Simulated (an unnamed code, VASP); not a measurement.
**One calculation of Ti, two programs**

File INCAR:

```
SYSTEM = Ti
  PREC = Accurate
  ENCUT = 520
  EDIFF = 1E-6
  ISMEAR = 0
  SIGMA = 0.1
  LREAL = .False.
  LASPH = .True.
  NELM = 60
  ALGO = Normal
  ISIF = 2
  LWAVE = .False.
  LCHARG = .False.
  LDIPOL = .True.
  IDIPOL = 3
  DIPOL = 0.5 0.5 0.411
  GGA = PE
  NBANDS = 84
  KPAR = 2
```

The input KPOINTS:

```
regular mesh
0
Gamma
  4 4 1
  0 0 0
```

File POSCAR:

```
Ti
1.0
    5.8152957309      0.0000000000      0.0000000000
   -2.9076478655      5.0361938335      0.0000000000
    0.0000000000      0.0000000000     24.9884690814
Ti
12
Direct
    0.3333333333      0.1666666667      0.3201476639
    0.3333333333      0.6666666667      0.3201476639
    0.8333333333      0.1666666667      0.3201476639
    0.8333333333      0.6666666667      0.3201476639
    0.6686992082      0.3346002491      0.4107359093
    0.6666055056      0.8335415257      0.4058621427
    0.1670664865      0.3349643684      0.4104087390
    0.1658486199      0.8298295344      0.4093395449
    0.0074408659      0.5149004057      0.5164620096
   -0.0090526888     -0.0098913322      0.4971687158
    0.5074293744      0.5139330043      0.4987157867
    0.5002658838     -0.0100791517      0.4982068761
```

Input for the unnamed code:

```yaml
crystal:
  lattice:
    - [5.8152957309, 0.0, 0.0]
    - [-2.9076478655, 5.0361938335, 0.0]
    - [0.0, 0.0, 24.9884690814]
  atoms:
    - { symbol: Ti, position: [0.3333333333, 0.1666666667, 0.3201476639] }
    - { symbol: Ti, position: [0.3333333333, 0.6666666667, 0.3201476639] }
    - { symbol: Ti, position: [0.8333333333, 0.1666666667, 0.3201476639] }
    - { symbol: Ti, position: [0.8333333333, 0.6666666667, 0.3201476639] }
    - { symbol: Ti, position: [0.6686992082, 0.3346002491, 0.4107359093] }
    - { symbol: Ti, position: [0.6666055056, 0.8335415257, 0.4058621427] }
    - { symbol: Ti, position: [0.1670664865, 0.3349643684, 0.410408739] }
    - { symbol: Ti, position: [0.1658486199, 0.8298295344, 0.4093395449] }
    - { symbol: Ti, position: [0.0074408659, 0.5149004057, 0.5164620096] }
    - { symbol: Ti, position: [-0.0090526888, -0.0098913322, 0.4971687158] }
    - { symbol: Ti, position: [0.5074293744, 0.5139330043, 0.4987157867] }
    - { symbol: Ti, position: [0.5002658838, -0.0100791517, 0.4982068761] }
basis:
  ecutwfc: 420
kpoints:
  mp_grid: { grid: [4, 4, 1] }
hamiltonian:
  xc: pbe
scf:
  occupations: { method: gaussian, width: 0.1 }
output:
  forces: true
  eigenvalues: true
  write_density: true
  volumetric_format: npy
efield:
  axis: 3
  dipole_correction: true
  ramp_width: 0.04
```

Alike in both runs: task single point; functional PBE; k mesh 4 × 4 × 1; occupations gaussian, width 0.1 eV; no spin polarisation.

```csv
,VASP,unnamed code
version,VASP 6.6.1,unnamed code
potentials or method,"VASP PAW PBE potentials, release 64 (Ti_sv)","scalar-relativistic, plane waves, PAW"
plane-wave cutoff (eV),520,420
valence electrons in the cell,144,144
```

|  | VASP | unnamed code | unnamed code less VASP |
| --- | --- | --- | --- |
| gap on the k mesh at the Fermi level (eV) | none | none | - |
| rms of the force components (eV/Å) | 0.130 | 0.130 | -0.0002 |

Atom by atom the forces differ by 0.007 eV/Å (rms over components). A gap of «none» marks a metal or a gap that the smearing closes. The functional is the same, so the differences come from potentials, cutoffs and numerics.

Run times:

|  | unnamed code | VASP |
| --- | --- | --- |
| wall time | 15 s | not given |
| run on | 4 threads | 2 cores (one MPI rank each) |
| processor | Arm Neoverse V2 | Intel Xeon 6975P-C (Granite Rapids) |
| launch command | `dft run input.yaml --threads 4 --pin off --max-ram 10240MiB --backend cpu --events-out ev --progress --plain --runs-dir out` | `mpirun -np 2 vasp_std > vasp.out` |

Each run was timed once on a shared host, so it is rough. A run may also have computed things that aren't shown. The unnamed code was a development build.
